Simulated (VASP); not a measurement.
AlGaAs2: single point with PBEsol

AlGaAs2:

```
CELL_PARAMETERS angstrom
-5.66739 5.66739 0.00000
-5.66733 0.00006 5.66852
-0.00006 5.66733 5.66852
ATOMIC_POSITIONS crystal
Al 0.00023 0.99977 0.99977
Al 0.50023 0.99977 0.99977
Al 0.00000 0.50072 0.99929
Al 0.50000 0.99929 0.50072
Ga 0.00001 0.99993 0.50006
Ga 0.50001 0.50006 0.99993
Ga 0.99984 0.50016 0.50016
Ga 0.49984 0.50016 0.50016
As 0.87490 0.87512 0.37489
As 0.37510 0.87512 0.37489
As 0.87502 0.37523 0.37473
As 0.87491 0.87517 0.87502
As 0.37502 0.37473 0.37523
As 0.37491 0.87502 0.87517
As 0.87510 0.37489 0.87512
As 0.37490 0.37489 0.87512
```

- Program: VASP 6.6.1
- Task: single point
- Functional: PBEsol
- Potentials or basis: VASP PAW PBE potentials, release 64 (Al, Ga_d, As)
- Cutoff: 500 eV
- k mesh: 2 × 2 × 2
- Occupations: gaussian, width 0.02 eV
- Spin: no spin polarisation

The pressure is 0.5 GPa and the largest force is 0.020 eV/Å. The band gap on the k mesh is 0.89 eV.

Forces in eV/Å, atoms in the order of the input:
```
Al   0.000  0.000 -0.003
Al   0.000  0.000 -0.003
Al  -0.003 -0.003  0.001
Al   0.003  0.003  0.001
Ga   0.000  0.000  0.001
Ga   0.000  0.000  0.001
Ga   0.000  0.000  0.001
Ga   0.000  0.000  0.001
As   0.006 -0.016  0.002
As  -0.016  0.006  0.002
As  -0.013 -0.013 -0.008
As   0.011  0.011  0.003
As   0.013  0.013 -0.008
As  -0.011 -0.011  0.003
As  -0.006  0.016  0.002
As   0.016 -0.006  0.002
```

Levels at points of the mesh, in eV from the valence-band top:
```
           k point  band 49  band 50  band 51  band 52  band 53  band 54  band 55  band 56
(0.00, 0.00, 0.00)    -0.95    -0.02    -0.01     0.00     0.89     0.98     1.24     1.29
(0.50, 0.00, 0.00)    -0.58    -0.58    -0.58    -0.58     1.79     1.79     2.03     2.03
(0.00, 0.50, 0.00)    -0.65    -0.65    -0.51    -0.51     1.68     1.85     2.14     2.14
(0.50, 0.50, 0.00)    -1.09    -1.08    -1.05    -1.03     2.04     2.23     2.77     2.89
(0.00, 0.50, 0.50)    -1.10    -1.06    -1.06    -1.02     2.12     2.15     2.70     2.92
```

Run time: 7 min on 1 thread of Oxide Virtual Turin-like Processor, on a shared host, peak memory 0.48 GiB.

Caveat: the k points lie up to 0.48 Å⁻¹ apart; the PAW data sets were made with another functional, which shifts forces and pressure a little.
